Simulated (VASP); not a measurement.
Input of a VASP 6.6.1 run:

Contents of INCAR:

```
SYSTEM = Hf8CuO16
  PREC = Accurate
  ENCUT = 520
  EDIFF = 1E-6
  ISMEAR = -1
  SIGMA = 0.01
  LREAL = .FALSE.
  LASPH = .TRUE.
  NELM = 120
  ALGO = Normal
  ISIF = 2
  LWAVE = .FALSE.
  LCHARG = .FALSE.
  GGA = PE
  NBANDS = 112
  NELECT = 186.0
  GGA_COMPAT = .FALSE.
```

KPOINTS

```
Automatic mesh
0
G
  1 1 1
  0 0 0
```

File POSCAR:

```
Hf8CuO16
1.0
    0.0000000000      5.0697034800      5.1017273300
    5.2943205200      0.0000000000      5.1017273300
    5.2943205200      5.0697034800      0.0000000000
Hf O Cu
8 16 1
Direct
    0.2463618352      0.0027584956      0.0248382469
    0.7354134404      0.5187902021      0.5364351057
    0.2832461077      0.4772643525      0.9875712143
    0.7792624923      0.9609285108      0.4940819992
    0.2303932721      0.0225602702      0.5076341125
    0.7115754935      0.5458643078     -0.0147043621
    0.2653540301      0.4883201181      0.4778490023
    0.7615862632      0.9933507259      0.9728798717
    0.0499463665      0.3489471589     -0.0071091471
    0.5325385716      0.8258738938      0.5542034877
    0.4192614457      0.4566714906      0.6665921988
    0.9085392570      0.9437629906      0.1755292732
    0.1093277404      0.3873263997      0.3486116655
    0.6020893876      0.8922954564      0.8492789279
    0.3469077988      0.6479595611      0.1087008988
    0.8461922622      0.1464977960      0.6109223460
    0.1438404286      0.8479032834      0.4057420097
    0.6417743836      0.3546992950      0.9048693266
    0.3997454636      0.0940223992      0.1411747324
    0.9001499770      0.5960089720      0.6415494598
    0.2000194427      0.1538767739      0.7186066699
    0.7042916140      0.6479837143      0.2185193587
    0.0778461641      0.7828691811      0.8420981716
    0.5715482971      0.2724791708      0.3464132797
    0.9001544319      0.3015609095      0.2918876715
```

Potentials or basis: VASP PAW PBE potentials, release 64 (Hf_pv, O, Cu).

Launch:

```console
$ cat potpaw_PBE.64/Hf_pv/POTCAR potpaw_PBE.64/O/POTCAR potpaw_PBE.64/Cu/POTCAR > POTCAR
$ mpirun -np 1 vasp_gam > vasp.out
```

**Question.** Predict the largest force.

**Answer.** 0.098 eV/Å.

Forces in eV/Å, atoms in the order of the input:
```
Hf  -0.004 -0.007  0.020
Hf   0.082  0.003 -0.026
Hf  -0.042 -0.006  0.016
Hf  -0.055  0.000 -0.039
Hf   0.055  0.019 -0.010
Hf   0.008 -0.047  0.024
Hf  -0.022  0.004 -0.001
Hf  -0.042 -0.007  0.015
O   -0.074 -0.019  0.027
O   -0.049 -0.023  0.011
O    0.027 -0.030  0.019
O    0.043 -0.038  0.001
O   -0.025  0.053  0.018
O   -0.030  0.046 -0.025
O   -0.014  0.038  0.035
O    0.028  0.089 -0.028
O    0.013 -0.046  0.002
O    0.025 -0.056  0.025
O   -0.013 -0.043 -0.006
O    0.017 -0.071 -0.014
O   -0.046  0.037 -0.005
O   -0.008  0.013  0.008
O    0.038  0.036  0.005
O    0.049  0.049 -0.019
Cu   0.037  0.006 -0.051
```

Caveat: the k points lie up to 1.06 Å⁻¹ apart, too coarse for converged energies, forces and pressures; the cell carries a net charge on a neutralising background, which shifts energy and pressure.

Cost: the PBE single point behind this (25 atoms in its input) took 2.6 min (wall time) on one MPI rank of Intel Xeon (Emerald Rapids). The host was shared, so the time is rough.
